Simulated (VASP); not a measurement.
Set up this calculation in VASP 6.6.1, as the native input.

| Property | Result |
| --- | --- |
| Task | relaxation of cell and atoms |
| Functional | PBE |
| Potentials or basis | VASP PAW PBE potentials, release 64 (Mg, Zr_sv, H) |
| Cutoff | 600 eV |
| k mesh | 3 × 3 × 3 |
| Occupations | gaussian, width 0.15 eV |
| Spin | no spin polarisation |
| Dipole correction | no |
| Further INCAR settings | ALGO = Normal; EDIFF = 1e-07; IBRION = 2; EDIFFG = -0.08; NSW = 36; ISIF = 3 |

The structure of MgZrH4 lies in POSCAR:

```
MgZrH4
1.0
    4.6489265800      0.0000000000      0.0000000000
   -2.3244632900      4.0260885200      0.0000000000
    0.0000000000      0.0000000000      3.5446392600
Mg Zr H
1 1 4
Direct
    0.0000000000      0.0000000000      0.0000000000
    0.6666666700      0.3333333300      0.0000000000
    0.3333333300      0.6666666700      0.0000000000
    0.6623906300      0.8311953100      0.5000000000
    0.1688046900      0.8311953100      0.5000000000
    0.1688046900      0.3376093700      0.5000000000
```

The cell was generated, and may not be a known phase.

One way to write it, as run:

INCAR

```
SYSTEM = MgZrH4
  PREC = Accurate
  ENCUT = 600
  EDIFF = 1E-7
  ISMEAR = 0
  SIGMA = 0.15
  LREAL = .False.
  LASPH = .True.
  NELM = 120
  ALGO = Normal
  ISIF = 3
  LWAVE = .False.
  LCHARG = .False.
  GGA = PE
  IBRION = 2
  NSW = 36
  EDIFFG = -0.08
  GGA_COMPAT = .False.
  NELMIN = 4
```

KPOINTS

```
Automatic mesh
0
Gamma
  3 3 3
  0 0 0
```

Potentials or basis: VASP PAW PBE potentials, release 64 (Mg, Zr_sv, H).

Launch:

```console
$ cat potpaw_PBE.64/Mg/POTCAR potpaw_PBE.64/Zr_sv/POTCAR potpaw_PBE.64/H/POTCAR > POTCAR
$ mpirun -np 1 vasp_std > vasp.out
```

Results of the run:

```
Relaxed volume                        : 9.25 Å³/atom
Relaxed cell                          : a = 4.647 Å, b = 4.647 Å, c = 2.968 Å, α = 90.00°, β = 90.00°, γ = 120.00°
Space group after relaxing (to 0.1 Å) : P-6m2 (No. 187)
Energy gained by relaxing             : 152.0 meV/atom
Ionic steps                           : 9
Pressure after relaxing               : -0.2 GPa
Largest force after relaxing          : 0.074 eV/Å
Band gap on the k mesh                : zero (bands 9 and 10 overlap by 0.42 eV)
```

Caveat: the k points lie up to 0.71 Å⁻¹ apart in the final cell; the volume moved by over 15 % at a fixed basis, so the end points are rough; the relaxation stopped at a loose force limit of 0.08 eV/Å, so its end isn't a converged minimum.

Wall time 97 s on 1 thread of Intel(R) Xeon(R) Processor (Emerald Rapids), on a shared host, peak memory 0.21 GiB.
